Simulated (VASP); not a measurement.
# Mn2S3 (P6/mmm) in VASP: further runs

The runs below take Mn2S3 through single point, with PBE.

Everything below comes from runs of VASP 6.6.1. Logs are shortened: lines on timing, memory, paths and dates and some standing lists are left out, and cuts for length are marked.

### Step 1. The cell of the first run

The structure is hexagonal, space group P6/mmm (No. 191). The conventional cell has a = 4.340 Å, b = 4.340 Å, c = 6.753 Å, α = 90.00°, β = 90.00°, γ = 120.00°. Mn (site symmetry -6m2) has 9 S at 2.51 to 3.40 Å and 3 Mn at 2.51 Å within 3.5 Å. Within 2.9 Å of S (site symmetry 6mm) lie 2 S at 2.16 to 2.30 Å. Within 3.0 Å of S (site symmetry 6/mmm) lie 2 S at 2.30 Å and 6 Mn at 2.51 Å.

The cell was generated, and may not be a known phase.

### Step 2. Single point, PBE, collinear spin, ferromagnetic start

The input, INCAR:

```
SYSTEM = Mn2S3
ALGO = Normal ; EDIFF = 1E-6
ENCUT = 500 ; GGA = PE
GGA_COMPAT = .False. ; ISIF = 2
ISMEAR = 0 ; ISPIN = 2
LASPH = .True. ; LCHARG = .True.
LELF = .True. ; LMAXMIX = 4
LORBIT = 11 ; LREAL = .False.
LVHAR = .True. ; LWAVE = .False.
MAGMOM = 4 4 0 0 0 ; NBANDS = 34
NELM = 200 ; PREC = Accurate
SIGMA = 0.15
```

The input, KPOINTS:

```
k-points
0
Gamma
  3 3 2
  0 0 0
```

The input, POSCAR:

```
Mn2S3
1.0
    4.3397767338      0.0000000027      0.0000000000
   -2.1698883692      3.7583568969      0.0000000000
    0.0000000000      0.0000000000      6.7527563144
Mn S
2 3
Direct
    0.3333333333      0.6666666667      0.5000000000
    0.6666666667      0.3333333333      0.5000000000
    0.0000000000      0.0000000000      0.1595937621
    0.0000000000      0.0000000000      0.8404062379
    0.0000000000      0.0000000000      0.5000000000
```

Potentials or basis: VASP PAW PBE potentials, release 64 (Mn_pv, S).

On the command line:

```
cat potpaw_PBE.64/Mn_pv/POTCAR potpaw_PBE.64/S/POTCAR > POTCAR
mpirun -np 1 vasp_std > vasp.out
```

OUTCAR:

```text
SYSTEM = Mn2S3
   EDIFF = 1E-6
   ENCUT = 500
   GGA = PE
   ISIF = 2
   ISMEAR = 0
   ISPIN = 2
   LASPH = .True.
   LORBIT = 11
   LREAL = .False.
   NELM = 200
   PREC = Accurate

 ion  position               nearest neighbor table
   1  0.333  0.667  0.500-   5 2.51   2 2.51   2 2.51   5 2.51   5 2.51   2 2.51
   2  0.667  0.333  0.500-   5 2.51   1 2.51   1 2.51   5 2.51   5 2.51   1 2.51
   3  0.000  0.000  0.160-   4 2.16   5 2.30
   4  0.000  0.000  0.840-   3 2.16   5 2.30
   5  0.000  0.000  0.500-   3 2.30   4 2.30   1 2.51   2 2.51   2 2.51   1 2.51   2 2.51   1 2.51

  LATTYP: Found a hexagonal cell.
 ALAT       =     4.3397767338
 C/A-ratio  =     1.5560146820

  Lattice vectors:

 A1 = (   4.3397767338,   0.0000000027,   0.0000000000)
 A2 = (  -2.1698883692,   3.7583568969,   0.0000000000)
 A3 = (   0.0000000000,   0.0000000000,   6.7527563144)

Analysis of symmetry for initial positions (statically):
=====================================================================
 Subroutine PRICEL returns:
 Original cell was already a primitive cell.

 Routine SETGRP: Setting up the symmetry group for a
 hexagonal supercell.

 Subroutine GETGRP returns: Found 24 space group operations
 (whereof 24 operations were pure point group operations)
 out of a pool of 24 trial point group operations.

The static configuration has the point symmetry D_6h.

Analysis of symmetry for dynamics (positions and initial velocities):
=====================================================================
 Subroutine PRICEL returns:
 Original cell was already a primitive cell.

 Routine SETGRP: Setting up the symmetry group for a
 hexagonal supercell.

 Subroutine GETGRP returns: Found 24 space group operations
 (whereof 24 operations were pure point group operations)
 out of a pool of 24 trial point group operations.

The dynamic configuration has the point symmetry D_6h.

Analysis of structural, dynamic, and magnetic symmetry:
=====================================================================
 Subroutine PRICEL returns:
 Original cell was already a primitive cell.

 Routine SETGRP: Setting up the symmetry group for a
 hexagonal supercell.

 Subroutine GETGRP returns: Found 24 space group operations
 (whereof 24 operations were pure point group operations)
 out of a pool of 24 trial point group operations.

The overall configuration has the point symmetry D_6h.

 Subroutine INISYM returns: Found 24 space group operations
 (whereof 24 operations are pure point group operations),
 and found     1 'primitive' translations

----------------------------------------------------------------------------------------

                                     Primitive cell

  volume of cell :     110.1404

  direct lattice vectors                    reciprocal lattice vectors
     4.339776734  0.000000003  0.000000000     0.230426600  0.133036860  0.000000000
    -2.169888369  3.758356897  0.000000000    -0.000000000  0.266073720  0.000000000
     0.000000000  0.000000000  6.752756314     0.000000000  0.000000000  0.148087678

  length of vectors
     4.339776734  4.339776734  6.752756314     0.266073720  0.266073720  0.148087678

  position of ions in fractional coordinates (direct lattice)
     0.333333333  0.666666667  0.500000000
     0.666666667  0.333333333  0.500000000
     0.000000000  0.000000000  0.159593762
     0.000000000  0.000000000  0.840406238
     0.000000000  0.000000000  0.500000000

  ion indices of the primitive-cell ions
   primitive index   ion index
                 1           1
                 2           2
                 3           3
                 4           4
                 5           5

----------------------------------------------------------------------------------------

 KPOINTS: k-points

Automatic generation of k-mesh.
 Grid dimensions read from file:
 generate k-points for:    3    3    2

 Generating k-lattice:

  Cartesian coordinates                     Fractional coordinates (reciprocal lattice)
     0.076808867  0.044345620  0.000000000     0.333333333  0.000000000  0.000000000
    -0.000000000  0.088691240  0.000000000    -0.000000000  0.333333333  0.000000000
     0.000000000  0.000000000  0.074043839     0.000000000  0.000000000  0.500000000

  Length of vectors
     0.088691240  0.088691240  0.074043839

  Shift w.r.t. Gamma in fractional coordinates (k-lattice)
     0.000000000  0.000000000  0.000000000

 Subroutine IBZKPT returns following result:
 ===========================================

 Found      6 irreducible k-points:

 Following reciprocal coordinates:
            Coordinates               Weight
  0.000000  0.000000  0.000000      1.000000
  0.333333 -0.000000  0.000000      6.000000
  0.333333  0.333333  0.000000      2.000000
  0.000000  0.000000  0.500000      1.000000
  0.333333 -0.000000  0.500000      6.000000
  0.333333  0.333333  0.500000      2.000000
   k-points           NKPTS =      6   k-points in BZ     NKDIM =      6   number of bands    NBANDS=     34
   number of dos      NEDOS =    301   number of ions     NIONS =      5
   total plane-waves  NPLWV =  51200
   dimension x,y,z NGX =    32 NGY =   32 NGZ =   50
   dimension x,y,z NGXF=    64 NGYF=   64 NGZF=  100
   ions per type =               2   3
   NGX,Y,Z   is equivalent  to a cutoff of  12.26, 12.26, 12.31 a.u.
   NGXF,Y,Z  is equivalent  to a cutoff of  24.52, 24.52, 24.62 a.u.
 SYSTEM =  Mn2S3
   PREC   = accura    normal or accurate (medium, high low for compatibility)
   ISTART =      0    job   : 0-new  1-cont  2-samecut
   ICHARG =      2    charge: 1-file 2-atom 10-const
   ISPIN  =      2    spin polarized calculation?
   LNONCOLLINEAR =      F non collinear calculations
   LSORBIT =      F    spin-orbit coupling
   LASPH  =      T    aspherical Exc in radial PAW
   ENCUT  =  500.0 eV  36.75 Ry    6.06 a.u.   7.91  7.91 12.31*2*pi/ulx,y,z
   NELM   =    200;   NELMIN=  2; NELMDL= -5     # of ELM steps
   EDIFF  = 0.1E-05   stopping-criterion for ELM
   LREAL  =      F    real-space projection
   EDIFFG = 0.1E-04   stopping-criterion for IOM
   NSW    =      0    number of steps for IOM
   IBRION =     -1    ionic relax: 0-MD 1-quasi-New 2-CG
   NFREE  =      0    steps in history (QN), initial steepest desc. (CG)
   ISIF   =      2    stress and relaxation
   ISYM   =      2    0-nonsym 1-usesym 2-fastsym
   POTIM  = 0.5000    time-step for ionic-motion
   TEBEG  =    0.0;   TEEND  =   0.0 temperature during run
   PSTRESS=    0.0 pullay stress
   NELECT =      44.0000    total number of electrons
   NUPDOWN=      -1.0000    fix difference up-down
   EMIN   =  10.00;   EMAX   =-10.00  energy-range for DOS
   EFERMI =   0.00;   METHOD = LEGACY
   ISMEAR =     0;   SIGMA  =   0.15  broadening in eV -4-tet -1-fermi 0-gaus
   EFERMI_NEDOS =   21; number of points for ismear=-14 and -15
   IALGO  =     38    algorithm
   IMIX   =      4    mixing-type and parameters
     AMIX     =   0.40;   BMIX     =  1.00
     AMIX_MAG =   1.60;   BMIX_MAG =  1.00
  volume/ion in A,a.u.               =      22.03       148.65
  Fermi-wavevector in a.u.,A,eV,Ry     =   1.205712  2.278465 19.779351  1.453741
  Thomas-Fermi vector in A             =   2.341400
   LORBIT       =     11    0 simple, 1 ext, 2 COOP (PROOUT), +10 PAW based schemes
   GGA     = PE    functional components
   LHFCALC =     F    Hartree Fock is set to
   AEXX    =    0.0000 exact exchange contribution
   IVDW    =     0    specifies the selected vdW correction
   LEPSILON=     F    determine dielectric tensor
   LRPA    =     F    only Hartree local field effects (RPA)
 spin polarized calculation
 Gauss-broadening in eV      SIGMA  =   0.15
  energy-cutoff  :      500.00
  volume of cell :      110.14
 maximum number of plane-waves:      2808
 NGX is ok and might be reduce to    32
   NGX = 15   NGY = 15   NGZ = 25

 number of electron      44.0000011 magnetization       7.6765128

 Free energy of the ion-electron system (eV)
  ---------------------------------------------------
  ext. energy  EPLUGINS =         0.00000000
  ---------------------------------------------------
  free energy    TOTEN  =       -27.14927439 eV

  energy without entropy =      -27.09997459  energy(sigma->0) =      -27.12462449

 E-fermi :   3.9989     XC(G=0):  -9.1124

 val. band max:        3.9941080435   @ k =   0.0000   0.0000   0.5000
 cond. band min:       4.1291548647   @ k =   0.0000   0.0000   0.0000
 fundamental gap:      0.1350468211
 Fermi energy:         3.9988963472

 spin component 1

 k-point     1 :       0.0000    0.0000    0.0000
  band No.  band energies     occupation
      1     -46.0153      1.00000
      2     -45.9615      1.00000
      3     -45.4920      1.00000
      4     -45.4920      1.00000
      5     -45.2550      1.00000
      6     -45.2550      1.00000
[... 211 lines left out ...]
     33       9.1110      0.00000
     34      10.9259      0.00000
 Fermi energy:         3.9988963472

 spin component 2

 k-point     1 :       0.0000    0.0000    0.0000
  band No.  band energies     occupation
      1     -42.0218      1.00000
      2     -42.0218      1.00000
      3     -41.8366      1.00000
      4     -41.7745      1.00000
      5     -41.7540      1.00000
      6     -41.7540      1.00000
[... 211 lines left out ...]
     33      10.2121      0.00000
     34      11.0773      0.00000

------------------------ aborting loop because EDIFF is reached ----------------------------------------

  FORCE on cell =-STRESS in cart. coord.  units (eV):
  Direction    XX          YY          ZZ          XY          YZ          ZX
  --------------------------------------------------------------------------------------
  -------------------------------------------------------------------------------------
  Total        0.0684948      0.0684948     -0.1193498      0.0000000      0.0000000      0.0000000
  in kB        0.9963725      0.9963725     -1.7361443      0.0000000      0.0000000      0.0000000
  external PRESSURE =       0.0855336 kB  Pullay stress =       0.0000000 kB

 VOLUME and BASIS-vectors are now :
 -----------------------------------------------------------------------------
  energy-cutoff  :      500.00
  volume of cell :      110.14
      direct lattice vectors                 reciprocal lattice vectors
     4.339776734  0.000000003  0.000000000     0.230426600  0.133036860  0.000000000
    -2.169888369  3.758356897  0.000000000    -0.000000000  0.266073720  0.000000000
     0.000000000  0.000000000  6.752756314     0.000000000  0.000000000  0.148087678

 POSITION                                       TOTAL-FORCE (eV/Angst)
 -----------------------------------------------------------------------------------
     -0.00000      2.50557      3.37638        -0.000000      0.000000     -0.000000
      2.16989      1.25279      3.37638         0.000000     -0.000000      0.000000
      0.00000      0.00000      1.07770        -0.000000     -0.000000      0.031261
      0.00000      0.00000      5.67506        -0.000000      0.000000     -0.031261
      0.00000      0.00000      3.37638        -0.000000      0.000000      0.000000
 -----------------------------------------------------------------------------------
    total drift:                                0.000000      0.000000     -0.000000

  FREE ENERGIE OF THE ION-ELECTRON SYSTEM (eV)
  ---------------------------------------------------
  free  energy   TOTEN  =       -27.1492743894 eV

  energy  without entropy=      -27.0999745886  energy(sigma->0) =      -27.12462449

 total charge

# of ion       s       p       d       tot
------------------------------------------
    1        0.277   6.174   5.142  11.594
    2        0.277   6.174   5.142  11.594
    3        1.389   2.205   0.000   3.594
    4        1.389   2.205   0.000   3.594
    5        1.349   2.218   0.000   3.567
--------------------------------------------------
tot          4.680  18.976  10.285  33.941

 magnetization (x)

# of ion       s       p       d       tot
------------------------------------------
    1        0.020   0.023   3.480   3.523
    2        0.020   0.023   3.480   3.523
    3        0.007   0.061   0.000   0.068
    4        0.007   0.061   0.000   0.068
    5       -0.002  -0.028   0.000  -0.030
--------------------------------------------------
tot          0.053   0.140   6.960   7.153
```

Run time: 71 s. Hardware: 1 thread of Intel Xeon 8481C, shared host; peak memory 0.26 GiB.

What came out:

```
Free energy                                           : -27.1493 eV
Pressure                                              : 0.0 GPa
Largest force                                         : 0.031 eV/Å
Net moment                                            : 7.68 μB per cell
Site moments                                          : Mn +3.52; S +0.07, -0.03 (each value once) μB
Valence electrons inside the program's atomic spheres : Mn 11.59; S 3.59, 3.57 (each value once)
```

Forces on the atoms (eV/Å):
```
Mn   0.000  0.000  0.000
Mn   0.000  0.000  0.000
S    0.000  0.000  0.031
S    0.000  0.000 -0.031
S    0.000  0.000  0.000
```

Caveat: the k points lie up to 0.56 Å⁻¹ apart; semilocal functionals often make such compounds metallic where correlation or magnetic order opens a gap, which also shifts bond lengths; the run started ferromagnetic, and an antiferromagnetic order may lie lower in energy.

### Step 3. Single point, PBE, collinear spin, ferromagnetic start

This run uses another cell than the first one, of 25.11 Å³/atom.

The input, INCAR:

```
PREC = Accurate
ENCUT = 500
EDIFF = 1E-6
ISMEAR = 0
SIGMA = 0.15
LREAL = False
LASPH = True
NELM = 200
ALGO = Normal
ISIF = 2
LWAVE = False
LCHARG = False
ISPIN = 2
MAGMOM = 4 4 0 0 0
LORBIT = 11
LMAXMIX = 4
GGA = PE
NBANDS = 34
GGA_COMPAT = False
```

The input, KPOINTS:

```
regular mesh
0
Gamma
  3 3 3
```

The input, POSCAR:

```
Mn2S3
1.0
    7.0781810773      0.0000000000      0.0000000000
   -3.5390905386      6.1298846255      0.0000000000
    0.0000000000      0.0000000000      2.8939865081
Mn S
2 3
Direct
    0.3333333333      0.6666666667      0.5000000000
    0.6666666667      0.3333333333      0.5000000000
    0.5000000000      0.0000000000      0.5000000000
    0.0000000000      0.5000000000      0.5000000000
    0.5000000000      0.5000000000      0.5000000000
```

Potentials or basis: VASP PAW PBE potentials, release 64 (Mn_pv, S).

On the command line:

```
cat potpaw_PBE.64/Mn_pv/POTCAR potpaw_PBE.64/S/POTCAR > POTCAR
mpirun -np 1 vasp_std > vasp.out
```

It took 97 s on 1 thread of Intel Xeon (Emerald Rapids), shared host; peak memory 0.3 GiB.

It converged, with:

- Free energy: -29.9738 eV
- Pressure: -0.2 GPa
- Band gap on the k mesh: zero (filled and empty bands overlap)
- Net moment: 0.00 μB per cell
- Valence electrons inside the program's atomic spheres: Mn 12.02; S 3.68

Levels at points of the mesh, in eV from the Fermi level:
Spin up:
```csv
k point,band 20,band 21,band 22,band 23,band 24,band 25
"(0.00, 0.00, 0.00)",-1.22,-1.22,-0.14,-0.14,0.61,2.65
```
Spin down:
```csv
k point,band 20,band 21,band 22,band 23,band 24,band 25
"(0.00, 0.00, 0.00)",-1.22,-1.22,-0.14,-0.14,0.61,2.65
```

Caveat: the k points lie up to 0.72 Å⁻¹ apart, too coarse for converged energies and pressures of a metal; the moments typed at the start vanished in this run; semilocal functionals often make such compounds metallic where correlation or magnetic order opens a gap, which also shifts bond lengths.

(Continued in part 2 of 2.)

The gap in the log of VASP goes by the Fermi energy; the results here count the filled bands.